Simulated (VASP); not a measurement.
Here is a VASP 6.6.1 calculation.

INCAR

```
  PREC = Accurate
  ENCUT = 400
  EDIFF = 1E-6
  ISMEAR = 0
  SIGMA = 0.04
  LREAL = False
  LASPH = True
  NELM = 120
  ALGO = Normal
  ISIF = 2
  LWAVE = False
  LCHARG = False
  LDIPOL = True
  IDIPOL = 3
  DIPOL = 0.5 0.5 0.500
  GGA = PE
  NBANDS = 32
  GGA_COMPAT = False
  NELMDL = -8
```

Contents of KPOINTS:

```
regular mesh
0
Gamma
  12 12 1
```

Contents of POSCAR:

```
HfZrS4
1.0
    3.6688383920      0.0000000000      0.0000000000
   -1.8344191960      3.1773072499      0.0000000000
    0.0000000000      0.0000000000     24.3800000000
S Hf Zr
4 1 1
Direct
    0.3333333333      0.6666666667      0.2975669469
    0.6666666667      0.3333333333      0.4155896090
    0.0000000000      0.0000000000      0.5832901277
    0.3333333333      0.6666666667      0.7027322082
    0.0000000000      0.0000000000      0.3565769136
    0.6666666667      0.3333333333      0.6430136778
```

Potentials or basis: VASP PAW PBE potentials, release 64 (S, Hf_pv, Zr_sv).

Command:

```sh
$ cat potpaw_PBE.64/S/POTCAR potpaw_PBE.64/Hf_pv/POTCAR potpaw_PBE.64/Zr_sv/POTCAR > POTCAR
$ mpirun -np 1 vasp_std > vasp.out
```

**Question.** Estimate the largest force.

**Answer.** 0.063 eV/Å.

**Question.** Predict the band gap on the k mesh.

**Answer.** 1.14 eV (least direct gap 1.69 eV).

Forces on the atoms (eV/Å):
```
S    0.000  0.000  0.063
S    0.000  0.000 -0.063
S    0.000  0.000 -0.009
S    0.000  0.000  0.009
Hf   0.000  0.000  0.000
Zr   0.000  0.000  0.000
```

Caveat: spin-orbit coupling is left out, which moves the levels of the heavy elements.

Timing: the PBE single point behind this (6 atoms in its input) needed 2.8 min of wall time on one MPI rank of Intel Xeon 8481C. The host was shared with other jobs.
